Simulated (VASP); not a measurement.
Wanted: the native input for a VASP 6.6.1 run.

| Quantity | Value |
| --- | --- |
| Task | single point |
| Functional | PBE |
| Potentials or basis | VASP PAW PBE potentials, release 64 (Al, Ag) |
| Cutoff | 400 eV |
| k mesh | 9 × 9 × 1 |
| Occupations | methfessel-paxton, width 0.1 eV |
| Spin | no spin polarisation |
| Dipole correction | yes |
| Further INCAR settings | ALGO = Normal; EDIFF = 1e-06; NBANDS = 40; NELMDL = -8 |

The structure of Al14Ag lies in POSCAR:

```
Al14Ag
1.0
    4.2859434061      2.4744905793      0.0000000000
   -4.2859434061      2.4744905793      0.0000000000
    0.0000000000      0.0000000000     21.3318960504
Al Ag
14 1
Direct
   -0.0002098062      0.0000000000      0.2782696457
    0.3335431396      0.6668764729      0.2782696457
    0.6666666667      0.3331235271      0.2782696457
    0.3333573698      1.0000000000      0.3889867853
    0.6666666667      0.6666907031      0.3889867853
   -0.0000240365      0.3333092969      0.3889867853
    0.0000000000      0.6666666667      0.4999990809
    0.3333333333      0.3333333333      0.4999990809
   -0.0000241184      0.0000000000      0.6110113420
    0.3333574517      0.6666907851      0.6110113420
    0.6666666667      0.3333092149      0.6110113420
    0.3335431505      1.0000000000      0.7217284675
    0.6666666667      0.6668764839      0.7217284675
   -0.0002098172      0.3331235161      0.7217284675
    0.6666666667      1.0000000000      0.4999989808
```

These files were run (other wordings do the same):

INCAR

```
SYSTEM = Al14Ag
PREC = Accurate
ENCUT = 400
EDIFF = 1E-6
ISMEAR = 1
SIGMA = 0.1
LREAL = .False.
LASPH = .True.
NELM = 120
ALGO = Normal
ISIF = 2
LWAVE = .False.
LCHARG = .False.
LDIPOL = .True.
IDIPOL = 3
DIPOL = 0.5 0.5 0.500
GGA = PE
NBANDS = 40
GGA_COMPAT = .False.
NELMDL = -8
```

KPOINTS

```
Automatic mesh
0
Gamma
  9 9 1
  0 0 0
```

Potentials or basis: VASP PAW PBE potentials, release 64 (Al, Ag).

The run is started by

```bash
$ cat potpaw_PBE.64/Al/POTCAR potpaw_PBE.64/Ag/POTCAR > POTCAR
$ mpirun -np 1 vasp_std > vasp.out
```

It gave:

| Property | Result |
| --- | --- |
| Largest force | 0.006 eV/Å |
| Band gap on the k mesh | zero (an odd number of electrons rules out a gap without spin polarisation) |

Wall time 2.4 min on 1 thread of Intel(R) Xeon(R) 6975P-C (Granite Rapids) (shared host), peak memory 0.42 GiB.
